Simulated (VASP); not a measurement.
# Cu (Fm-3m) in VASP: a series of runs, part 2 of 2

VASP 6.6.1.

**4. Single point, PBE (12.19 Å³/atom)**

This run uses another cell than the first one, of 12.19 Å³/atom.

Contents of INCAR:

```
SYSTEM = Cu
ALGO = Normal
EDIFF = 1E-6
ENCUT = 520
GGA = PE
ISIF = 2
ISMEAR = -1
LASPH = .TRUE.
LCHARG = .FALSE.
LREAL = .FALSE.
LWAVE = .FALSE.
NBANDS = 12
NELM = 80
PREC = Accurate
SIGMA = 0.03
```

Contents of KPOINTS:

```
k-points
0
G
  20 20 20
  0 0 0
```

Contents of POSCAR:

```
Cu
1.0
    0.0000000000      1.8269037719      1.8269037719
    1.8269037719      0.0000000000      1.8269037719
    1.8269037719      1.8269037719      0.0000000000
Cu
1
Direct
    0.0000000000      0.0000000000      0.0000000000
```

Potentials or basis: VASP PAW PBE potentials, release 64 (Cu).

The run is started by

```console
$ cat potpaw_PBE.64/Cu/POTCAR > POTCAR
$ mpirun -np 1 vasp_std > vasp.out
```

OUTCAR:

```text
SYSTEM = Cu
   EDIFF = 1E-6
   ENCUT = 520
   GGA = PE
   ISIF = 2
   ISMEAR = -1
   LASPH = .TRUE.
   LREAL = .FALSE.
   NELM = 80
   PREC = Accurate

 ion  position               nearest neighbor table
   1  0.000  0.000  0.000-

  LATTYP: Found a face centered cubic cell.
 ALAT       =     3.6538075438

  Lattice vectors:

 A1 = (   0.0000000000,   1.8269037719,   1.8269037719)
 A2 = (   1.8269037719,   0.0000000000,   1.8269037719)
 A3 = (   1.8269037719,   1.8269037719,   0.0000000000)

Analysis of symmetry for initial positions (statically):
=====================================================================
 Subroutine PRICEL returns:
 Original cell was already a primitive cell.

 Routine SETGRP: Setting up the symmetry group for a
 face centered cubic supercell.

 Subroutine GETGRP returns: Found 48 space group operations
 (whereof 48 operations were pure point group operations)
 out of a pool of 48 trial point group operations.

The static configuration has the point symmetry O_h .

Analysis of symmetry for dynamics (positions and initial velocities):
=====================================================================
 Subroutine PRICEL returns:
 Original cell was already a primitive cell.

 Routine SETGRP: Setting up the symmetry group for a
 face centered cubic supercell.

 Subroutine GETGRP returns: Found 48 space group operations
 (whereof 48 operations were pure point group operations)
 out of a pool of 48 trial point group operations.

The dynamic configuration has the point symmetry O_h .

 Subroutine INISYM returns: Found 48 space group operations
 (whereof 48 operations are pure point group operations),
 and found     1 'primitive' translations

----------------------------------------------------------------------------------------

                                     Primitive cell

[... 112 lines left out ...]
   LORBIT       =      0    0 simple, 1 ext, 2 COOP (PROOUT), +10 PAW based schemes
   GGA     = PE    functional components
   LHFCALC =     F    Hartree Fock is set to
   AEXX    =    0.0000 exact exchange contribution
   IVDW    =     0    specifies the selected vdW correction
   LEPSILON=     F    determine dielectric tensor
   LRPA    =     F    only Hartree local field effects (RPA)
 non-spin polarized calculation
  energy-cutoff  :      520.00
  volume of cell :       12.19
 maximum number of plane-waves:       342
   NGX =  9   NGY =  9   NGZ =  9

 number of electron      10.9999991 magnetization

 Free energy of the ion-electron system (eV)
  ---------------------------------------------------
  ext. energy  EPLUGINS =         0.00000000
  ---------------------------------------------------
  free energy    TOTEN  =        -3.72805003 eV

  energy without entropy =       -3.72725758  energy(sigma->0) =       -3.72765380

 E-fermi :   7.1643     XC(G=0): -12.5407

 val. band max:        7.1425700562   @ k =  -0.4500   0.1000   0.0500
 cond. band min:       7.2061938659   @ k =   0.5000   0.3500   0.1500
 fundamental gap:      0.0636238097
 Fermi energy:         7.1642835754

 k-point     1 :       0.0000    0.0000    0.0000
  band No.  band energies     occupation
      1      -1.9148      2.00000
      2       4.2662      2.00000
      3       4.2662      2.00000
      4       4.2662      2.00000
      5       5.0482      2.00000
      6       5.0482      2.00000
      7      29.5320      0.00000
      8      31.9293      0.00000
      9      31.9293      0.00000
     10      31.9293      0.00000
     11      34.4002      0.00000
     12      34.4002      0.00000
[... 331 lines left out ...]
 k-point    24 :      -0.3500    0.0500    0.0000
  band No.  band energies     occupation
      1       1.8343      2.00000
      2       4.2920      2.00000
      3       4.3298      2.00000
      4       4.4703      2.00000
      5       5.3493      2.00000
      6       5.6217      2.00000
      7      14.2899      0.00000
      8      26.6194      0.00000
      9      29.0321      0.00000
     10      29.8296      0.00000
     11      32.2060      0.00000
     12      33.8941      0.00000

 [... further k-points ...]

------------------------ aborting loop because EDIFF is reached ----------------------------------------

  FORCE on cell =-STRESS in cart. coord.  units (eV):
  Direction    XX          YY          ZZ          XY          YZ          ZX
  --------------------------------------------------------------------------------------
  -------------------------------------------------------------------------------------
  Total       -0.1576322     -0.1576322     -0.1576322     -0.0000000     -0.0000000      0.0000000
  in kB      -20.7099202    -20.7099202    -20.7099202     -0.0000000     -0.0000000      0.0000000
  external PRESSURE =     -20.7099202 kB  Pullay stress =       0.0000000 kB

 VOLUME and BASIS-vectors are now :
 -----------------------------------------------------------------------------
  energy-cutoff  :      520.00
  volume of cell :       12.19
      direct lattice vectors                 reciprocal lattice vectors
     0.000000000  1.826903772  1.826903772    -0.273687103  0.273687103  0.273687103
     1.826903772  0.000000000  1.826903772     0.273687103 -0.273687103  0.273687103
     1.826903772  1.826903772  0.000000000     0.273687103  0.273687103 -0.273687103

 POSITION                                       TOTAL-FORCE (eV/Angst)
 -----------------------------------------------------------------------------------
      0.00000      0.00000      0.00000        -0.000000     -0.000000      0.000000
 -----------------------------------------------------------------------------------
    total drift:                                0.000000      0.000000      0.000000

  FREE ENERGIE OF THE ION-ELECTRON SYSTEM (eV)
  ---------------------------------------------------
  free  energy   TOTEN  =        -3.7280500270 eV

  energy  without entropy=       -3.7272575778  energy(sigma->0) =       -3.72765380
```

OSZICAR:

```text
N       E                     dE             d eps       ncg     rms          rms(c)
DAV:   1     0.425387771407E+02    0.42539E+02   -0.53980E+03  6808   0.151E+03
DAV:   2    -0.330444284500E+01   -0.45843E+02   -0.42257E+02  6296   0.203E+02
DAV:   3    -0.460752057113E+01   -0.13031E+01   -0.12979E+01  7224   0.396E+01
DAV:   4    -0.461559108220E+01   -0.80705E-02   -0.80694E-02  7000   0.274E+00
DAV:   5    -0.461566593508E+01   -0.74853E-04   -0.74852E-04  7216   0.270E-01    0.761E+00
DAV:   6    -0.413057495277E+01    0.48509E+00   -0.14867E+01  7332   0.723E+01    0.409E+00
DAV:   7    -0.373949019791E+01    0.39108E+00   -0.24038E+00  7336   0.291E+01    0.545E-01
DAV:   8    -0.372984815178E+01    0.96420E-02   -0.50387E-03  7300   0.117E+00    0.321E-01
DAV:   9    -0.372805209125E+01    0.17961E-02   -0.11448E-02  7616   0.185E+00    0.331E-02
DAV:  10    -0.372805046507E+01    0.16262E-05   -0.60670E-05  9180   0.133E-01    0.659E-03
DAV:  11    -0.372805002701E+01    0.43806E-06   -0.40773E-07  5220   0.790E-03
   1 F= -.37280500E+01 E0= -.37276538E+01  d E =-.792449E-03
```

Wall time 37 s (1 thread of Intel Xeon 8259CL, shared host); peak memory 0.15 GiB.

Results:

- Free energy: -3.7281 eV
- Pressure: -2.1 GPa
- Band gap on the k mesh: zero (an odd number of electrons rules out a gap without spin polarisation)

Levels at points of the mesh, in eV from the Fermi level:
```tsv
k point	band 3	band 4	band 5	band 6	band 7	band 8	band 9	band 10
(0.00, 0.00, 0.00)	-2.90	-2.90	-2.12	-2.12	22.37	24.77	24.77	24.77
(0.50, 0.00, 0.00)	-2.93	-1.57	-1.57	-0.88	3.63	20.88	21.61	21.61
(0.50, 0.50, 0.00)	-1.59	-1.44	-1.44	1.55	6.92	12.87	12.87	17.28
```

**5. Overview**

```csv
cell,gap on the mesh (eV),pressure (GPa)
"a = 2.532 Å, angles 60.0°, 1 atom",none,6.9
"a = 2.549 Å, angles 60.0°, 1 atom",none,3.5
"a = 2.584 Å, angles 60.0°, 1 atom",none,-2.1
```

Alike in all rows: task single point; level PBE; potentials or basis VASP PAW PBE potentials, release 64 (Cu); no spin polarisation; k mesh 20 × 20 × 20; cutoff (eV) 520; smearing fermi-dirac 0.03 eV.

Caveats: the cell stands under pressure (at least some runs).

Total energies depend on the potentials used, so only differences within one code and one set of settings carry meaning.
